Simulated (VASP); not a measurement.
**Si17N23 (a cell with a defect): single point with PBEsol**

System: Si17N23 (a cell with a defect).

```
CELL_PARAMETERS angstrom
7.62472 0.00000 0.00000
-3.81236 6.60320 0.00000
0.00000 0.00000 8.73130
ATOMIC_POSITIONS crystal
Si 0.17228 0.76491 0.08179
Si 0.07649 0.80482 0.41546
Si 0.17337 0.76504 0.75055
Si 0.23599 0.40601 0.08688
Si 0.23255 0.40436 0.74556
Si 0.58327 0.81761 0.08006
Si 0.74193 0.93727 0.41672
Si 0.58315 0.81693 0.75264
Si 0.82505 0.22635 0.24481
Si 0.82260 0.22622 0.58813
Si 0.82602 0.22783 0.91690
Si 0.74929 0.57930 0.24132
Si 0.75339 0.58137 0.59098
Si 0.76687 0.58985 0.91602
Si 0.40163 0.17564 0.24809
Si 0.39985 0.17512 0.58374
Si 0.40190 0.17276 0.91612
N 0.32662 0.66307 0.08389
N 0.32655 0.66203 0.74965
N 0.66598 0.32594 0.25616
N 0.66434 0.32707 0.57600
N 0.66584 0.32952 0.91722
N 0.32783 0.02633 0.08325
N 0.30145 0.02692 0.41565
N 0.32915 0.02643 0.74898
N 0.97265 0.29771 0.08291
N 0.92459 0.20509 0.41705
N 0.96993 0.29862 0.75013
N 0.69505 0.66751 0.07831
N 0.77172 0.72063 0.41645
N 0.69522 0.66690 0.75320
N 0.66164 0.96260 0.23995
N 0.65979 0.96247 0.59286
N 0.66455 0.96557 0.91636
N 0.01722 0.68965 0.24164
N 0.01965 0.68985 0.58966
N 0.02705 0.69781 0.91587
N 0.34784 0.36355 0.23777
N 0.33752 0.35679 0.59338
N 0.29823 0.32920 0.91573
```

```
Program                : VASP 6.6.1
Task                   : single point
Functional             : PBEsol
Potentials or basis    : VASP PAW PBE potentials, release 64 (Si, N)
Cutoff                 : 520 eV
k mesh                 : 1 × 1 × 1, shifted
Occupations            : fermi-dirac, width 0.05 eV
Spin                   : collinear spin
Dipole correction      : no
Further INCAR settings : LREAL = Auto; ALGO = Normal; EDIFF = 1e-06; NBANDS = 122; ISYM = 0
```

```json
{
  "Pressure": "3.1 GPa",
  "Largest force": "0.163 eV/Å",
  "Band gap on the k mesh": "0.20 eV",
  "Net moment": "1.00 μB per cell",
  "Site moments": "Si +0.00, -0.00 (each value once); N +0.00, +0.02, +0.01, -0.00, +0.25, +0.26, +0.03 (each value once) μB",
  "Valence electrons inside the program's atomic spheres": "Si 1.67, 1.64, 1.68, 1.70, 1.65, 1.69, 1.63 (each value once); N 3.98, 3.94, 3.92, 3.89, 3.93, 3.88, 3.95, 3.87, 3.96, 3.80 (each value once)"
}
```

Forces in eV/Å, atoms in the order of the input:
```
Si   0.013  0.101  0.008
Si   0.071  0.112 -0.010
Si  -0.001  0.113 -0.015
Si   0.093 -0.010 -0.017
Si   0.147 -0.019  0.008
Si   0.005 -0.050 -0.032
Si  -0.072  0.006 -0.021
Si  -0.013 -0.021  0.052
Si  -0.027 -0.057 -0.026
Si  -0.010 -0.041  0.044
Si  -0.080 -0.121 -0.001
Si  -0.065  0.010 -0.015
Si  -0.088 -0.017  0.003
Si  -0.111 -0.025  0.036
Si   0.070 -0.011 -0.004
Si   0.014  0.054  0.006
Si   0.058  0.011  0.006
N    0.020  0.057 -0.006
N    0.024  0.067 -0.022
N    0.008 -0.045  0.036
N    0.010 -0.068 -0.017
N    0.000 -0.039 -0.026
N   -0.021 -0.113  0.010
N   -0.126 -0.103 -0.003
N   -0.033 -0.143 -0.010
N   -0.104 -0.024  0.019
N    0.085  0.104 -0.020
N   -0.043 -0.020 -0.007
N    0.027  0.010 -0.027
N    0.030 -0.067  0.005
N   -0.016  0.027  0.005
N    0.013  0.067  0.114
N    0.031  0.036 -0.108
N    0.040  0.131 -0.020
N    0.090  0.005 -0.069
N    0.074  0.018  0.096
N    0.083  0.005 -0.007
N   -0.089  0.009 -0.012
N   -0.007  0.021  0.026
N   -0.099  0.029  0.022
```

Stress tensor (GPa, compression positive):
```
 3.11 -1.21 -0.16
-1.21  2.77 -0.16
-0.16 -0.16  3.35
```

Levels at points of the mesh, in eV from the valence-band top:
Spin up:
| k point | band 90 | band 91 | band 92 | band 93 | band 94 | band 95 |
| --- | --- | --- | --- | --- | --- | --- |
| (0.25, 0.25, 0.25) | -0.46 | -0.34 | -0.24 | 3.86 | 4.58 | 4.70 |
Spin down:
```csv
k point,band 88,band 89,band 90,band 91,band 92,band 93,band 94,band 95
"(0.25, 0.25, 0.25)",-0.60,-0.43,-0.21,0.00,0.21,3.87,4.59,4.71
```

Run time: 57 min on 1 thread of Oxide Virtual Turin-like Processor (shared host), peak memory 0.92 GiB.

Caveat: the PAW data sets were made with another functional, which shifts forces and pressure a little.
